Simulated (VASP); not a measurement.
# Cs (P6_3/mmc) in VASP: single point with PBE

Aim: the single point of Cs with PBE.

All numbers are computed with VASP 6.6.1; they aren't measurements. Logs are shortened: lines on timing, memory, paths and dates and some standing lists are left out, and cuts for length are marked.

### Step 1. The cell of the first run

The structure is hexagonal, space group P6_3/mmc (No. 194). The conventional cell has a = 5.457 Å, b = 5.457 Å, c = 18.074 Å, α = 90.00°, β = 90.00°, γ = 120.00°.

This isn't the form of Cs at room conditions, which is bcc.

### Step 2. Single point, PBE

INCAR

```
SYSTEM = Cs
PREC     = Accurate       ! precision mode
ENCUT    = 520            ! plane-wave cutoff, eV
EDIFF    = 1E-6           ! SCF threshold, eV
ISMEAR   = 0              ! smearing method
SIGMA    = 0.1            ! smearing width, eV
LREAL    = .False.        ! projectors in reciprocal space
LASPH    = .True.         ! aspherical terms in the spheres
NELM     = 80             ! most SCF steps
ALGO     = Fast           ! electronic algorithm
ISIF     = 2              ! what is computed and relaxed
LWAVE    = .False.        ! write WAVECAR
LCHARG   = .True.         ! write CHGCAR
GGA      = PE             ! functional
LELF     = .True.         ! ELF
LVHAR    = .True.       
NBANDS   = 26             ! bands
```

KPOINTS

```
Automatic mesh
0
Gamma
  9 9 4
  0 0 0
```

POSCAR

```
Cs
1.0
    5.4573401846      0.0000000000      0.0000000000
   -2.7286700923      4.7261952369      0.0000000000
    0.0000000000      0.0000000000     18.0735836170
Cs
4
Direct
    0.0000000000      0.0000000000      0.0000000000
    0.3333333333      0.6666666667      0.2500000000
    0.0000000000      0.0000000000      0.5000000000
    0.6666666667      0.3333333333      0.7500000000
```

Potentials or basis: VASP PAW PBE potentials, release 64 (Cs_sv).

On the command line:

```sh
cat potpaw_PBE.64/Cs_sv/POTCAR > POTCAR
mpirun -np 1 vasp_std > vasp.out
```

OUTCAR:

```text
SYSTEM = Cs
   PREC = Accurate
   ENCUT = 520
   EDIFF = 1E-6
   ISMEAR = 0
   LREAL = .False.
   LASPH = .True.
   NELM = 80
   ISIF = 2
   GGA = PE

 ion  position               nearest neighbor table
   1  0.000  0.000  0.000-
   2  0.333  0.667  0.250-
   3  0.000  0.000  0.500-
   4  0.667  0.333  0.750-

  LATTYP: Found a hexagonal cell.
 ALAT       =     5.4573401846
 C/A-ratio  =     3.3117934755

  Lattice vectors:

 A1 = (   5.4573401846,   0.0000000000,   0.0000000000)
 A2 = (  -2.7286700923,   4.7261952369,   0.0000000000)
 A3 = (   0.0000000000,   0.0000000000,  18.0735836170)

Analysis of symmetry for initial positions (statically):
=====================================================================
 Subroutine PRICEL returns:
 Original cell was already a primitive cell.

 Routine SETGRP: Setting up the symmetry group for a
 hexagonal supercell.

 Subroutine GETGRP returns: Found 24 space group operations
 (whereof 12 operations were pure point group operations)
 out of a pool of 24 trial point group operations.

The static configuration has the point symmetry D_3d.
 The point group associated with its full space group is D_6h.

Analysis of symmetry for dynamics (positions and initial velocities):
=====================================================================
 Subroutine PRICEL returns:
 Original cell was already a primitive cell.

 Routine SETGRP: Setting up the symmetry group for a
 hexagonal supercell.

 Subroutine GETGRP returns: Found 24 space group operations
 (whereof 12 operations were pure point group operations)
 out of a pool of 24 trial point group operations.

The dynamic configuration has the point symmetry D_3d.
 The point group associated with its full space group is D_6h.

 Subroutine INISYM returns: Found 24 space group operations
 (whereof 12 operations are pure point group operations),
 and found     1 'primitive' translations

----------------------------------------------------------------------------------------

                                     Primitive cell

  volume of cell :     466.1621

  direct lattice vectors                    reciprocal lattice vectors
     5.457340185  0.000000000  0.000000000     0.183239447  0.105793344  0.000000000
    -2.728670092  4.726195237  0.000000000     0.000000000  0.211586689  0.000000000
     0.000000000  0.000000000 18.073583617     0.000000000  0.000000000  0.055329370

  length of vectors
     5.457340185  5.457340185 18.073583617     0.211586689  0.211586689  0.055329370

  position of ions in fractional coordinates (direct lattice)
     0.000000000  0.000000000  0.000000000
     0.333333333  0.666666667  0.250000000
     0.000000000  0.000000000  0.500000000
     0.666666667  0.333333333  0.750000000

  ion indices of the primitive-cell ions
   primitive index   ion index
                 1           1
                 2           2
                 3           3
                 4           4

----------------------------------------------------------------------------------------

 KPOINTS: Automatic mesh

Automatic generation of k-mesh.
 Grid dimensions read from file:
 generate k-points for:    9    9    4

 Generating k-lattice:

  Cartesian coordinates                     Fractional coordinates (reciprocal lattice)
     0.020359939  0.011754816  0.000000000     0.111111111  0.000000000  0.000000000
     0.000000000  0.023509632  0.000000000     0.000000000  0.111111111  0.000000000
     0.000000000  0.000000000  0.013832343     0.000000000  0.000000000  0.250000000

  Length of vectors
     0.023509632  0.023509632  0.013832343

  Shift w.r.t. Gamma in fractional coordinates (k-lattice)
     0.000000000  0.000000000  0.000000000

 Subroutine IBZKPT returns following result:
 ===========================================

 Found     36 irreducible k-points:

 Following reciprocal coordinates:
            Coordinates               Weight
  0.000000  0.000000  0.000000      1.000000
  0.111111 -0.000000  0.000000      6.000000
  0.222222 -0.000000  0.000000      6.000000
  0.333333 -0.000000  0.000000      6.000000
  0.444444 -0.000000  0.000000      6.000000
  0.111111  0.111111  0.000000      6.000000
[... 16 lines left out ...]
  0.333333  0.222222  0.250000     24.000000
  0.333333  0.333333  0.250000      4.000000
 [... further k-points ...]
   k-points           NKPTS =     36   k-points in BZ     NKDIM =     36   number of bands    NBANDS=     26
   number of dos      NEDOS =    301   number of ions     NIONS =      4
   total plane-waves  NPLWV = 246960
   dimension x,y,z NGX =    42 NGY =   42 NGZ =  140
   dimension x,y,z NGXF=    84 NGYF=   84 NGZF=  280
   ions per type =               4
   NGX,Y,Z   is equivalent  to a cutoff of  12.79, 12.79, 12.88 a.u.
   NGXF,Y,Z  is equivalent  to a cutoff of  25.59, 25.59, 25.76 a.u.
 SYSTEM =  Cs
   PREC   = accura    normal or accurate (medium, high low for compatibility)
   ISTART =      0    job   : 0-new  1-cont  2-samecut
   ICHARG =      2    charge: 1-file 2-atom 10-const
   ISPIN  =      1    spin polarized calculation?
   LNONCOLLINEAR =      F non collinear calculations
   LSORBIT =      F    spin-orbit coupling
   LASPH  =      T    aspherical Exc in radial PAW
   ENCUT  =  520.0 eV  38.22 Ry    6.18 a.u.  10.15 10.15 33.60*2*pi/ulx,y,z
   NELM   =     80;   NELMIN=  2; NELMDL= -5     # of ELM steps
   EDIFF  = 0.1E-05   stopping-criterion for ELM
   LREAL  =      F    real-space projection
   EDIFFG = 0.1E-04   stopping-criterion for IOM
   NSW    =      0    number of steps for IOM
   IBRION =     -1    ionic relax: 0-MD 1-quasi-New 2-CG
   NFREE  =      0    steps in history (QN), initial steepest desc. (CG)
   ISIF   =      2    stress and relaxation
   ISYM   =      2    0-nonsym 1-usesym 2-fastsym
   POTIM  = 0.5000    time-step for ionic-motion
   TEBEG  =    0.0;   TEEND  =   0.0 temperature during run
   PSTRESS=    0.0 pullay stress
   NELECT =      36.0000    total number of electrons
   NUPDOWN=      -1.0000    fix difference up-down
   EMIN   =  10.00;   EMAX   =-10.00  energy-range for DOS
   EFERMI =   0.00;   METHOD = LEGACY
   ISMEAR =     0;   SIGMA  =   0.10  broadening in eV -4-tet -1-fermi 0-gaus
   EFERMI_NEDOS =   21; number of points for ismear=-14 and -15
   IALGO  =     68    algorithm
   IMIX   =      4    mixing-type and parameters
     AMIX     =   0.40;   BMIX     =  1.00
     AMIX_MAG =   1.60;   BMIX_MAG =  1.00
  volume/ion in A,a.u.               =     116.54       786.45
  Fermi-wavevector in a.u.,A,eV,Ry     =   0.697156  1.317434  6.612793  0.486027
  Thomas-Fermi vector in A             =   1.780405
   LORBIT       =      0    0 simple, 1 ext, 2 COOP (PROOUT), +10 PAW based schemes
   GGA     = PE    functional components
   LHFCALC =     F    Hartree Fock is set to
   AEXX    =    0.0000 exact exchange contribution
   IVDW    =     0    specifies the selected vdW correction
   LEPSILON=     F    determine dielectric tensor
   LRPA    =     F    only Hartree local field effects (RPA)
 non-spin polarized calculation
 RMM-DIIS sequential band-by-band and
 Gauss-broadening in eV      SIGMA  =   0.10
  energy-cutoff  :      520.00
  volume of cell :      466.16
 maximum number of plane-waves:     12606
 NGX is ok and might be reduce to    42

 number of electron      35.9999999 magnetization

 Free energy of the ion-electron system (eV)
  ---------------------------------------------------
  ext. energy  EPLUGINS =         0.00000000
  ---------------------------------------------------
  free energy    TOTEN  =        -3.42233667 eV

  energy without entropy =       -3.40175591  energy(sigma->0) =       -3.41204629

 E-fermi :   0.4362     XC(G=0):  -5.3728

 val. band max:        0.4314703198   @ k =   0.3333   0.1111   0.0000
 cond. band min:       0.4940509907   @ k =   0.1111  -0.0000   0.0000
 fundamental gap:      0.0625806708
 Fermi energy:         0.4361656866

 k-point     1 :       0.0000    0.0000    0.0000
  band No.  band energies     occupation
      1     -23.4395      2.00000
      2     -23.4372      2.00000
      3     -23.4366      2.00000
      4     -23.4342      2.00000
      5     -10.3129      2.00000
      6     -10.2519      2.00000
[... 18 lines left out ...]
     25       2.8076      0.00000
     26       2.8530      0.00000

 k-point     2 :       0.1111   -0.0000    0.0000
  band No.  band energies     occupation
      1     -23.4389      2.00000
      2     -23.4367      2.00000
      3     -23.4361      2.00000
      4     -23.4339      2.00000
      5     -10.3079      2.00000
      6     -10.2531      2.00000
[... 18 lines left out ...]
     25       2.5979      0.00000
     26       2.7982      0.00000

 k-point     3 :       0.2222   -0.0000    0.0000
  band No.  band energies     occupation
      1     -23.4373      2.00000
      2     -23.4355      2.00000
      3     -23.4349      2.00000
      4     -23.4331      2.00000
      5     -10.2944      2.00000
      6     -10.2638      2.00000
[... 18 lines left out ...]
     25       2.1685      0.00000
     26       2.1924      0.00000

 k-point     4 :       0.3333   -0.0000    0.0000
  band No.  band energies     occupation
      1     -23.4354      2.00000
      2     -23.4342      2.00000
      3     -23.4335      2.00000
      4     -23.4323      2.00000
      5     -10.2912      2.00000
      6     -10.2911      2.00000
[... 18 lines left out ...]
     25       1.9337      0.00000
     26       2.0008      0.00000
[... 496 lines left out ...]
      1     -23.4344      2.00000
      2     -23.4338      2.00000
      3     -23.4327      2.00000
      4     -23.4321      2.00000
      5     -10.2902      2.00000
      6     -10.2866      2.00000
[... 18 lines left out ...]
     25       1.8181      0.00000
     26       2.0057      0.00000

 k-point    23 :       0.3333    0.2222    0.2500
  band No.  band energies     occupation
      1     -23.4332      2.00000
      2     -23.4330      2.00000
      3     -23.4322      2.00000
      4     -23.4319      2.00000
      5     -10.2969      2.00000
      6     -10.2943      2.00000
[... 18 lines left out ...]
     25       1.6937      0.00000
     26       1.8947      0.00000

 k-point    24 :       0.3333    0.3333    0.2500
  band No.  band energies     occupation
      1     -23.4327      2.00000
      2     -23.4327      2.00000
      3     -23.4320      2.00000
      4     -23.4320      2.00000
      5     -10.2859      2.00000
      6     -10.2835      2.00000
[... 18 lines left out ...]
     25       1.6180      0.00000
     26       1.7788      0.00000

 [... further k-points ...]
[... 5 lines left out ...]
  --------------------------------------------------------------------------------------
  -------------------------------------------------------------------------------------
  Total        0.0108669      0.0108669     -0.0011997      0.0000000     -0.0000000      0.0000000
  in kB        0.0373490      0.0373490     -0.0041233      0.0000000     -0.0000000      0.0000000
  external PRESSURE =       0.0235249 kB  Pullay stress =       0.0000000 kB

 VOLUME and BASIS-vectors are now :
 -----------------------------------------------------------------------------
  energy-cutoff  :      520.00
  volume of cell :      466.16
      direct lattice vectors                 reciprocal lattice vectors
     5.457340185  0.000000000  0.000000000     0.183239447  0.105793344  0.000000000
    -2.728670092  4.726195237  0.000000000     0.000000000  0.211586689  0.000000000
     0.000000000  0.000000000 18.073583617     0.000000000  0.000000000  0.055329370

 POSITION                                       TOTAL-FORCE (eV/Angst)
 -----------------------------------------------------------------------------------
      0.00000      0.00000      0.00000         0.000000      0.000000     -0.000000
     -0.00000      3.15080      4.51840        -0.000000      0.000000      0.000000
      0.00000      0.00000      9.03679         0.000000      0.000000     -0.000000
      2.72867      1.57540     13.55519         0.000000     -0.000000     -0.000000
 -----------------------------------------------------------------------------------
    total drift:                               -0.000000      0.000000     -0.000000

  FREE ENERGIE OF THE ION-ELECTRON SYSTEM (eV)
  ---------------------------------------------------
  free  energy   TOTEN  =        -3.4223366725 eV

  energy  without entropy=       -3.4017559056  energy(sigma->0) =       -3.41204629
```

It took 4.2 min on 1 thread of Intel Xeon 6975P-C (Granite Rapids), shared host; peak memory 0.71 GiB.

What came out:

```yaml
Free_energy: -3.4223 eV
Pressure: 0.0 GPa
Band_gap_on_the_k_mesh: zero (bands 18 and 19 overlap by 1.76 eV)
```

Levels at points of the mesh, in eV from the Fermi level:
```tsv
k point	band 15	band 16	band 17	band 18	band 19	band 20	band 21	band 22
(0.00, 0.00, 0.00)	-10.62	-10.62	-1.68	-1.09	-1.09	-0.07	0.70	1.57
(0.00, 0.00, 0.50)	-10.62	-10.62	-1.52	-1.52	-0.49	-0.49	1.05	1.05
```

Caveat: spin-orbit coupling is left out, which moves the levels of the heavy elements.

The gap in the log of VASP goes by the Fermi energy; the results here count the filled bands.